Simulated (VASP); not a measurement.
# Zr3S2 (Fmm2) in VASP: single point with PBE

Aim: the single point of Zr3S2 with PBE.

Program: VASP 6.6.1. These are calculated values, not measurements. Logs are shortened: lines on timing, memory, paths and dates and some standing lists are left out, and cuts for length are marked.

## (1) The cell of the first run

It takes space group Fmm2 (No. 42, orthorhombic). The conventional cell has a = 8.059 Å, b = 8.450 Å, c = 6.246 Å, α = 90.00°, β = 90.00°, γ = 90.00°. Zr (site symmetry mm2) has 4 S at 2.62 to 2.66 Å and 4 Zr at 2.96 Å within 3.4 Å. Zr (site symmetry 2) has 4 S at 2.66 Å and 4 Zr at 2.96 to 3.12 Å within 3.5 Å. Within 3.4 Å of S (site symmetry m) lie 6 Zr at 2.62 to 2.66 Å and 3 S at 3.17 to 3.24 Å.

The cell was generated, and may not be a known phase.

## (2) Single point, PBE

INCAR reads:

```
SYSTEM = Zr3S2
ALGO = Normal ; EDIFF = 1E-6
ENCUT = 500 ; GGA = PE
GGA_COMPAT = .False. ; ISIF = 2
ISMEAR = 0 ; LASPH = .True.
LCHARG = .True. ; LELF = .True.
LREAL = .False. ; LVHAR = .True.
LWAVE = .False. ; NBANDS = 32
NELM = 120 ; PREC = Accurate
SIGMA = 0.2
```

KPOINTS reads:

```
k-points
0
Gamma
  4 4 4
  0 0 0
```

POSCAR reads:

```
Zr3S2
1.0
    0.0000000000      4.2248078876      3.1228445387
    4.0295533034      0.0000000000      3.1228445387
    4.0295533034      4.2248078876      0.0000000000
Zr S
3 2
Direct
    0.9906072998      0.9906072998      0.0093927002
    0.0727796081      0.0727796081      0.4272203919
    0.5727796081      0.5727796081      0.9272203919
    1.1263539665      0.5203050675     -0.1263539665
    0.5203050675      1.1263539665      0.4796949325
```

Potentials or basis: VASP PAW PBE potentials, release 64 (Zr_sv, S).

Started as:

```console
> cat potpaw_PBE.64/Zr_sv/POTCAR potpaw_PBE.64/S/POTCAR > POTCAR
> mpirun -np 1 vasp_std > vasp.out
```

OUTCAR:

```text
SYSTEM = Zr3S2
   EDIFF = 1E-6
   ENCUT = 500
   GGA = PE
   ISIF = 2
   ISMEAR = 0
   LASPH = .True.
   LREAL = .False.
   NELM = 120
   PREC = Accurate

 ion  position               nearest neighbor table
   1  0.991  0.991  0.009-   5 2.62   4 2.62   4 2.66   5 2.66   2 2.96   3 2.96   3 2.96   2 2.96

   2  0.073  0.073  0.427-   4 2.66   5 2.66   5 2.66   4 2.66   1 2.96   1 2.96   3 3.12   3 3.12

   3  0.573  0.573  0.927-   5 2.66   4 2.66   4 2.66   5 2.66   1 2.96   1 2.96   2 3.12   2 3.12

   4  0.126  0.520  0.874-   1 2.62   1 2.66   3 2.66   2 2.66   2 2.66   3 2.66
   5  0.520  0.126  0.480-   1 2.62   1 2.66   3 2.66   2 2.66   3 2.66   2 2.66

  LATTYP: Found a face centered orthorhombic cell.
 ALAT       =     6.2456890774
 B/A-ratio  =     1.2903470709
 C/A-ratio  =     1.3528716640

  Lattice vectors:

 A1 = (   4.0295533034,   4.2248078876,   0.0000000000)
 A2 = (   0.0000000000,   4.2248078876,   3.1228445387)
 A3 = (   4.0295533034,   0.0000000000,   3.1228445387)

Analysis of symmetry for initial positions (statically):
=====================================================================
 Subroutine PRICEL returns:
 Original cell was already a primitive cell.

 Routine SETGRP: Setting up the symmetry group for a
 face centered orthorhombic supercell.

 Subroutine GETGRP returns: Found  4 space group operations
 (whereof  4 operations were pure point group operations)
 out of a pool of  8 trial point group operations.

The static configuration has the point symmetry C_2v.

Analysis of symmetry for dynamics (positions and initial velocities):
=====================================================================
 Subroutine PRICEL returns:
 Original cell was already a primitive cell.

 Routine SETGRP: Setting up the symmetry group for a
 face centered orthorhombic supercell.

 Subroutine GETGRP returns: Found  4 space group operations
 (whereof  4 operations were pure point group operations)
 out of a pool of  8 trial point group operations.

The dynamic configuration has the point symmetry C_2v.

 Subroutine INISYM returns: Found  4 space group operations
 (whereof  4 operations are pure point group operations),
 and found     1 'primitive' translations

----------------------------------------------------------------------------------------

                                     Primitive cell

  volume of cell :     106.3272

  direct lattice vectors                    reciprocal lattice vectors
     0.000000000  4.224807888  3.122844539    -0.124083233  0.118348577  0.160110436
     4.029553303  0.000000000  3.122844539     0.124083233 -0.118348577  0.160110436
     4.029553303  4.224807888  0.000000000     0.124083233  0.118348577 -0.160110436

  length of vectors
     5.253680586  5.097985665  5.838347498     0.234602613  0.234602613  0.234602613

  position of ions in fractional coordinates (direct lattice)
     0.990607300  0.990607300  0.009392700
     0.072779608  0.072779608  0.427220392
     0.572779608  0.572779608  0.927220392
     0.126353966  0.520305067  0.873646034
     0.520305067  0.126353966  0.479694933

  ion indices of the primitive-cell ions
   primitive index   ion index
                 1           1
                 2           2
                 3           3
                 4           4
                 5           5

----------------------------------------------------------------------------------------

 KPOINTS: k-points

Automatic generation of k-mesh.
 Grid dimensions read from file:
 generate k-points for:    4    4    4

 Generating k-lattice:

  Cartesian coordinates                     Fractional coordinates (reciprocal lattice)
    -0.031020808  0.029587144  0.040027609     0.250000000 -0.000000000  0.000000000
     0.031020808 -0.029587144  0.040027609    -0.000000000  0.250000000 -0.000000000
     0.031020808  0.029587144 -0.040027609     0.000000000  0.000000000  0.250000000

  Length of vectors
     0.058650653  0.058650653  0.058650653

  Shift w.r.t. Gamma in fractional coordinates (k-lattice)
     0.000000000  0.000000000  0.000000000

 Subroutine IBZKPT returns following result:
 ===========================================

 Found     18 irreducible k-points:

 Following reciprocal coordinates:
            Coordinates               Weight
  0.000000  0.000000  0.000000      1.000000
  0.250000  0.000000  0.000000      8.000000
  0.500000  0.000000  0.000000      4.000000
  0.250000  0.250000  0.000000      2.000000
  0.500000  0.250000  0.000000      8.000000
 -0.250000  0.250000 -0.000000      4.000000
[... 10 lines left out ...]
 -0.250000  0.250000  0.500000      2.000000
  0.000000  0.500000  0.500000      1.000000
   k-points           NKPTS =     18   k-points in BZ     NKDIM =     18   number of bands    NBANDS=     32
   number of dos      NEDOS =    301   number of ions     NIONS =      5
   total plane-waves  NPLWV =  76800
   dimension x,y,z NGX =    40 NGY =   40 NGZ =   48
   dimension x,y,z NGXF=    80 NGYF=   80 NGZF=   96
   ions per type =               3   2
   NGX,Y,Z   is equivalent  to a cutoff of  12.66, 13.04, 13.67 a.u.
   NGXF,Y,Z  is equivalent  to a cutoff of  25.31, 26.09, 27.34 a.u.
 SYSTEM =  Zr3S2
   PREC   = accura    normal or accurate (medium, high low for compatibility)
   ISTART =      0    job   : 0-new  1-cont  2-samecut
   ICHARG =      2    charge: 1-file 2-atom 10-const
   ISPIN  =      1    spin polarized calculation?
   LNONCOLLINEAR =      F non collinear calculations
   LSORBIT =      F    spin-orbit coupling
   LASPH  =      T    aspherical Exc in radial PAW
   ENCUT  =  500.0 eV  36.75 Ry    6.06 a.u.   9.58  9.29 10.64*2*pi/ulx,y,z
   NELM   =    120;   NELMIN=  2; NELMDL= -5     # of ELM steps
   EDIFF  = 0.1E-05   stopping-criterion for ELM
   LREAL  =      F    real-space projection
   EDIFFG = 0.1E-04   stopping-criterion for IOM
   NSW    =      0    number of steps for IOM
   IBRION =     -1    ionic relax: 0-MD 1-quasi-New 2-CG
   NFREE  =      0    steps in history (QN), initial steepest desc. (CG)
   ISIF   =      2    stress and relaxation
   ISYM   =      2    0-nonsym 1-usesym 2-fastsym
   POTIM  = 0.5000    time-step for ionic-motion
   TEBEG  =    0.0;   TEEND  =   0.0 temperature during run
   PSTRESS=    0.0 pullay stress
   NELECT =      48.0000    total number of electrons
   NUPDOWN=      -1.0000    fix difference up-down
   EMIN   =  10.00;   EMAX   =-10.00  energy-range for DOS
   EFERMI =   0.00;   METHOD = LEGACY
   ISMEAR =     0;   SIGMA  =   0.20  broadening in eV -4-tet -1-fermi 0-gaus
   EFERMI_NEDOS =   21; number of points for ismear=-14 and -15
   IALGO  =     38    algorithm
   IMIX   =      4    mixing-type and parameters
     AMIX     =   0.40;   BMIX     =  1.00
     AMIX_MAG =   1.60;   BMIX_MAG =  1.00
  volume/ion in A,a.u.               =      21.27       143.51
  Fermi-wavevector in a.u.,A,eV,Ry     =   1.255858  2.373227 21.458824  1.577179
  Thomas-Fermi vector in A             =   2.389594
   LORBIT       =      0    0 simple, 1 ext, 2 COOP (PROOUT), +10 PAW based schemes
   GGA     = PE    functional components
   LHFCALC =     F    Hartree Fock is set to
   AEXX    =    0.0000 exact exchange contribution
   IVDW    =     0    specifies the selected vdW correction
   LEPSILON=     F    determine dielectric tensor
   LRPA    =     F    only Hartree local field effects (RPA)
 non-spin polarized calculation
 Gauss-broadening in eV      SIGMA  =   0.20
  energy-cutoff  :      500.00
  volume of cell :      106.33
 maximum number of plane-waves:      2721
 NGX is ok and might be reduce to    40

 number of electron      48.0000000 magnetization

 Free energy of the ion-electron system (eV)
  ---------------------------------------------------
  ext. energy  EPLUGINS =         0.00000000
  ---------------------------------------------------
  free energy    TOTEN  =       -37.63488641 eV

  energy without entropy =      -37.53740394  energy(sigma->0) =      -37.58614518

 E-fermi :   8.3495     XC(G=0): -10.6166

 val. band max:        8.2718000896   @ k =   0.5000   0.5000   0.0000
 cond. band min:       8.3502063476   @ k =   0.5000   0.2500   0.0000
 fundamental gap:      0.0784062580
 Fermi energy:         8.3494574270

 k-point     1 :       0.0000    0.0000    0.0000
  band No.  band energies     occupation
      1     -40.8975      2.00000
      2     -40.8091      2.00000
      3     -40.5117      2.00000
      4     -19.3212      2.00000
      5     -19.2861      2.00000
      6     -19.2235      2.00000
[... 24 lines left out ...]
     31      11.1925      0.00000
     32      11.2975      0.00000

 k-point     2 :       0.2500    0.0000    0.0000
  band No.  band energies     occupation
      1     -40.8826      2.00000
      2     -40.8197      2.00000
      3     -40.5164      2.00000
      4     -19.3058      2.00000
      5     -19.2054      2.00000
      6     -19.1578      2.00000
[... 24 lines left out ...]
     31      11.0908      0.00000
     32      11.3998      0.00000

 k-point     3 :       0.5000    0.0000    0.0000
  band No.  band energies     occupation
      1     -40.8539      2.00000
      2     -40.8440      2.00000
      3     -40.5212      2.00000
      4     -19.3060      2.00000
      5     -19.0946      2.00000
      6     -18.9982      2.00000
[... 24 lines left out ...]
     31      10.8855      0.00000
     32      11.1148      0.00000

 k-point     4 :       0.2500    0.2500    0.0000
  band No.  band energies     occupation
      1     -40.8653      2.00000
      2     -40.8418      2.00000
      3     -40.5111      2.00000
      4     -19.3910      2.00000
      5     -19.1849      2.00000
      6     -19.0108      2.00000
[... 24 lines left out ...]
     31      11.2546      0.00000
     32      11.6323      0.00000

 k-point     5 :       0.5000    0.2500    0.0000
  band No.  band energies     occupation
      1     -40.8660      2.00000
      2     -40.8366      2.00000
      3     -40.5157      2.00000
      4     -19.3873      2.00000
      5     -19.2377      2.00000
      6     -19.1096      2.00000
[... 374 lines left out ...]
     31      11.6027      0.00000
     32      12.0401      0.00000

 k-point    16 :       0.5000    0.0000    0.5000
  band No.  band energies     occupation
      1     -40.8766      2.00000
      2     -40.8109      2.00000
      3     -40.5321      2.00000
      4     -19.3313      2.00000
      5     -19.1906      2.00000
      6     -19.0104      2.00000
[... 24 lines left out ...]
     31      11.4209      0.00000
     32      11.5213      0.00000

 k-point    17 :      -0.2500    0.2500    0.5000
  band No.  band energies     occupation
      1     -40.8441      2.00000
      2     -40.8438      2.00000
      3     -40.5320      2.00000
      4     -19.1434      2.00000
      5     -19.0496      2.00000
      6     -19.0191      2.00000
[... 24 lines left out ...]
     31      10.9598      0.00000
     32      11.2404      0.00000

 k-point    18 :       0.0000    0.5000    0.5000
  band No.  band energies     occupation
      1     -40.8764      2.00000
      2     -40.8114      2.00000
      3     -40.5318      2.00000
      4     -19.3057      2.00000
      5     -19.0931      2.00000
      6     -19.0899      2.00000
[... 24 lines left out ...]
     31      10.5217      0.00000
     32      11.0200      0.00000

------------------------ aborting loop because EDIFF is reached ----------------------------------------

  FORCE on cell =-STRESS in cart. coord.  units (eV):
  Direction    XX          YY          ZZ          XY          YZ          ZX
  --------------------------------------------------------------------------------------
  -------------------------------------------------------------------------------------
  Total        0.4948476      0.4790133      0.2123193      0.0000000      0.0000000      0.0000000
  in kB        7.4565476      7.2179512      3.1993063      0.0000000      0.0000000      0.0000000
  external PRESSURE =       5.9579350 kB  Pullay stress =       0.0000000 kB

 VOLUME and BASIS-vectors are now :
 -----------------------------------------------------------------------------
  energy-cutoff  :      500.00
  volume of cell :      106.33
      direct lattice vectors                 reciprocal lattice vectors
     0.000000000  4.224807888  3.122844539    -0.124083233  0.118348577  0.160110436
     4.029553303  0.000000000  3.122844539     0.124083233 -0.118348577  0.160110436
     4.029553303  4.224807888  0.000000000     0.124083233  0.118348577 -0.160110436

 POSITION                                       TOTAL-FORCE (eV/Angst)
 -----------------------------------------------------------------------------------
      4.02955      4.22481      6.18703         0.000000      0.000000     -0.069820
      2.01478      2.11240      0.45456         0.000000     -0.000000     -0.008093
      6.04433      6.33721      3.57740         0.000000      0.000000     -0.008093
      5.61700      4.22481      2.01942        -0.028097      0.000000      0.043003
      2.44211      4.22481      2.01942         0.028097      0.000000      0.043003
 -----------------------------------------------------------------------------------
    total drift:                                0.000001     -0.000000     -0.000053

  FREE ENERGIE OF THE ION-ELECTRON SYSTEM (eV)
  ---------------------------------------------------
  free  energy   TOTEN  =       -37.6348864105 eV

  energy  without entropy=      -37.5374039403  energy(sigma->0) =      -37.58614518
```

It took 56 s on 1 thread of Intel Xeon 8481C, shared host; peak memory 0.27 GiB.

What came out:

```
Free energy            : -37.6349 eV
Pressure               : 0.6 GPa
Largest force          : 0.070 eV/Å
Band gap on the k mesh : zero (bands 24 and 25 overlap by 0.61 eV)
```

Forces in eV/Å, atoms in the order of the input:
```
Zr   0.000  0.000 -0.070
Zr   0.000  0.000 -0.008
Zr   0.000  0.000 -0.008
S   -0.028  0.000  0.043
S    0.028  0.000  0.043
```

Caveat: the k points lie up to 0.37 Å⁻¹ apart, too coarse for converged energies and pressures of a metal.

The gap in the log of VASP goes by the Fermi energy; the results here count the filled bands.